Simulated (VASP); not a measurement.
## Si62B (a cell with a defect): single point with LDA

Si62B (a cell with a defect):

```xyz
63
Lattice="10.8600 0.0000 0.0000 0.0000 10.8600 0.0000 0.0000 0.0000 10.8600" Properties=species:S:1:pos:R:3 pbc="T T T"
Si    5.4513    0.0752    0.0978
Si    6.8733    1.4185    1.4925
Si    8.1489    2.7193   -0.0035
Si    9.5095    4.0860    1.3433
Si    8.2830    0.3994    3.1634
Si   -0.0086    0.0040    0.0268
Si    1.4384    1.3841    1.2527
Si    2.7852    2.7492   -0.1248
Si    4.0765    4.0953    1.3255
Si    5.4549    5.4104   -0.0597
Si    6.8091    6.7845    1.3050
Si    8.1662    8.2126    0.0410
Si    9.4473    9.7014    1.5329
Si    2.6685    0.0381    2.7437
Si    4.0847    1.3636    4.0870
Si    5.4409    2.7844    2.7563
Si    6.7271    4.2211    4.0861
Si    8.1382    5.4435    2.7013
Si    9.4980    6.7906    4.0684
Si    5.4285   -0.0439    5.4379
Si    7.1406    1.1850    6.5287
Si    9.3656    3.6257    6.3908
Si    8.1367   -0.0990    8.2151
Si    9.4974    1.3382    9.5032
Si   -0.0219    5.4829    0.0030
Si    1.3316    6.8477    1.3774
Si    2.7323    8.1564    0.0143
Si    4.0587    9.5424    1.3919
Si    0.0544    2.6954    2.5669
Si    1.3433    4.0286    4.0010
Si    2.7091    5.4609    2.6920
Si    4.0013    6.9113    4.0384
Si    5.4853    8.1801    2.6748
Si    6.8390    9.5583    4.0841
Si   -0.3557    0.2604    5.6040
Si    1.3581    1.3493    6.8316
Si    2.7010    2.7002    5.4228
Si    4.1170    4.0436    6.7488
Si    5.3483    5.5341    5.4036
Si    6.7958    6.7606    6.7828
Si    8.1495    8.1447    5.4487
Si    9.5093    9.4332    6.8869
Si    2.7452   -0.0120    8.1743
Si    4.2142    1.3936    9.3953
Si    5.6576    2.6379    7.8974
Si    6.8132    4.0332    9.4109
Si    8.1986    5.2543    7.9467
Si    9.4805    6.7460    9.4343
Si   -0.0274    8.2371    2.7541
Si    1.1274    9.7507    4.1497
Si   -0.0855    5.2949    5.3687
Si    1.3357    6.6902    6.7117
Si    2.5725    8.2522    5.3927
Si    4.0415    9.4731    6.7987
Si   -0.0524    2.7029    8.0895
Si    1.3006    4.1123    9.4669
Si    2.7275    5.3953    8.1053
Si    4.0546    6.7727    9.4905
Si    5.4377    8.1270    8.1660
Si    6.7234    9.5142    9.5928
Si    0.0623    8.0544    8.1324
Si    1.3486    9.4807    9.5197
B     8.8226    1.4741    5.3181
```

* Program: VASP 6.6.1
* Task: single point
* Functional: LDA
* Potentials or basis: VASP PAW LDA potentials, release 64 (Si, B)
* Cutoff: 520 eV
* k mesh: 1 × 1 × 1
* Occupations: fermi-dirac, width 0.05 eV
* Spin: collinear spin, zero start

```yaml
Largest_force: 0.009 eV/Å
Net_moment: 0.00 μB per cell
Valence_electrons_inside_the_program's_atomic_spheres: Si 1.70, 1.69, 1.71, 1.59, 1.68, 1.66, 1.72, 1.73, 1.67 (each value once); B 1.62
```

Forces on the atoms (eV/Å):
```
Si   0.002  0.002  0.002
Si  -0.001  0.000 -0.004
Si   0.004  0.002 -0.002
Si  -0.005  0.001  0.000
Si  -0.001 -0.003 -0.008
Si  -0.001  0.000 -0.004
Si   0.002 -0.002 -0.002
Si  -0.002 -0.002 -0.002
Si   0.000  0.001  0.003
Si   0.003 -0.002 -0.002
Si   0.000 -0.005  0.002
Si   0.006  0.001  0.001
Si  -0.004 -0.003  0.002
Si  -0.001  0.001  0.001
Si   0.001  0.001  0.001
Si  -0.004 -0.001 -0.001
Si   0.004  0.000  0.005
Si   0.001 -0.001 -0.001
Si   0.000  0.000  0.002
Si  -0.003 -0.002  0.003
Si  -0.009  0.001  0.001
Si  -0.005 -0.001 -0.003
Si   0.001  0.000  0.002
Si  -0.002  0.000  0.000
Si  -0.002  0.002  0.000
Si   0.000  0.000  0.000
Si   0.000  0.002  0.000
Si  -0.002 -0.003  0.002
Si   0.000  0.000  0.003
Si   0.003  0.000  0.004
Si  -0.001  0.003  0.002
Si   0.002 -0.001 -0.002
Si   0.004  0.004  0.003
Si   0.002 -0.001 -0.005
Si   0.006  0.002 -0.002
Si   0.004  0.001 -0.001
Si   0.002  0.002  0.000
Si   0.000  0.001  0.003
Si  -0.001  0.001 -0.002
Si   0.000  0.002  0.000
Si   0.000 -0.001 -0.001
Si  -0.005 -0.003  0.000
Si   0.002  0.000  0.002
Si  -0.001  0.000  0.001
Si   0.001  0.001 -0.004
Si  -0.004  0.000  0.001
Si   0.003  0.003  0.002
Si  -0.002  0.000  0.001
Si  -0.001 -0.007  0.001
Si  -0.002  0.003 -0.001
Si   0.000  0.004 -0.001
Si   0.000 -0.003 -0.001
Si  -0.003  0.000 -0.002
Si   0.002  0.001  0.000
Si  -0.001  0.000  0.003
Si  -0.001 -0.002  0.003
Si   0.003 -0.001 -0.003
Si  -0.004 -0.002  0.001
Si   0.003  0.001 -0.003
Si   0.000 -0.002 -0.003
Si   0.003  0.002 -0.001
Si  -0.004 -0.001  0.002
B    0.007  0.005  0.000
```

Levels at points of the mesh, in eV from the Fermi level:
Spin up:
```csv
k point,band 123,band 124,band 125,band 126,band 127,band 128,band 129,band 130,band 131,band 132
"(0.00, 0.00, 0.00)",-0.73,-0.59,-0.43,-0.11,-0.01,0.15,0.33,0.35,0.39,0.47
```
Spin down:
| k point | band 123 | band 124 | band 125 | band 126 | band 127 | band 128 | band 129 | band 130 | band 131 | band 132 |
| --- | --- | --- | --- | --- | --- | --- | --- | --- | --- | --- |
| (0.00, 0.00, 0.00) | -0.73 | -0.59 | -0.43 | -0.11 | -0.01 | 0.15 | 0.33 | 0.35 | 0.39 | 0.47 |

Run time: 9.7 min on 1 thread of Intel(R) Xeon(R) Platinum 8488C (Sapphire Rapids), on a shared host, peak memory 0.92 GiB.

Caveat: the k points lie up to 0.58 Å⁻¹ apart; the cell carries a net charge on a neutralising background, which shifts energy and pressure; the cell is charged against a uniform background, so pressure and absolute levels hang on convention; no moment was typed at the start, so none could form.
